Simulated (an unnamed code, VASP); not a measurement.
## MoSe in VASP and in the unnamed code

POSCAR

```
MoSe
1.0
    0.0000000000      2.8928795100      2.8928795100
    2.8928795100      0.0000000000      2.8928795100
    2.8928795100      2.8928795100      0.0000000000
Mo Se
1 1
Direct
    0.0000000000      0.0000000000      0.0000000000
    0.5000000000      0.5000000000      0.5000000000
```

File INCAR.step1:

```
PREC = Accurate
ENCUT = 520
EDIFF = 1E-5
ISMEAR = -1
SIGMA = 0.05
LREAL = False
LASPH = True
NELM = 80
ALGO = Normal
ISIF = 2
LWAVE = True
LCHARG = False
GGA = PE
NBANDS = 17
```

Contents of INCAR.step2:

```
PREC = Accurate
ENCUT = 520
EDIFF = 1E-6
ISMEAR = -1
SIGMA = 0.05
LREAL = False
LASPH = True
NELM = 80
ALGO = Normal
ISIF = 2
LWAVE = False
LCHARG = False
GGA = PE
LHFCALC = True
AEXX = 0.25
HFSCREEN = 0.6
PRECFOCK = Normal
ISTART = 1
NBANDS = 17
```

The input KPOINTS:

```
Automatic mesh
0
Gamma
  4 4 4
```

input

```
crystal:
  lattice:
    - [0.0, 2.89287951, 2.89287951]
    - [2.89287951, 0.0, 2.89287951]
    - [2.89287951, 2.89287951, 0.0]
  atoms:
    - { symbol: Mo, position: [0.0, 0.0, 0.0] }
    - { symbol: Se, position: [0.5, 0.5, 0.5] }
hamiltonian:
  xc: { exchange: pbe, correlation: pbe, exx: { coeff: 0.25, omega: 0.6 } }
  pseudopotentials: { kind: paw }
kpoints:
  mp_grid: { grid: [4, 4, 4] }
scf:
  occupations: { method: fermi_dirac, width: 0.05 }
output:
  forces: true
  stress: true
  eigenvalues: true
```

Alike in both runs: task single point; functional PBE-based screened hybrid with a share of 0.25 of exact exchange and HFSCREEN = 0.6; k mesh 4 × 4 × 4; occupations fermi-dirac, width 0.05 eV; no spin polarisation.

|  | VASP | unnamed code |
| --- | --- | --- |
| version | VASP 6.6.1 | unnamed code |
| potentials or method | VASP PAW PBE potentials, release 64 (Mo_sv, Se) | unnamed-code PAW |
| plane-wave cutoff (eV) | 520 | 420 |
| valence electrons in the cell | 20 | 30 |

|  | VASP | unnamed code | unnamed code less VASP |
| --- | --- | --- | --- |
| gap on the k mesh at the Fermi level (eV) | none | none | - |
| pressure (GPa) | -22.3 | -22.3 | -0.01 |

VASP's potentials were made for PBE, not for PBE-based screened hybrid. A gap of «none» marks a metal or a gap that the smearing closes. VASP's potentials hold 20 valence electrons a cell and the unnamed code's 30, so a difference there can come from the potentials and not from the codes.

The k mesh is coarse, so the values compare programs but aren't converged.

Run times:

- unnamed code: 10 s of wall time on 1 NVIDIA H100 GPU, with 2 threads of an AMD EPYC 7R13 (Zen 3).

Each time is that of a single run on a shared host, so it is rough. A run may also have computed things that aren't shown. The unnamed code was a development build.
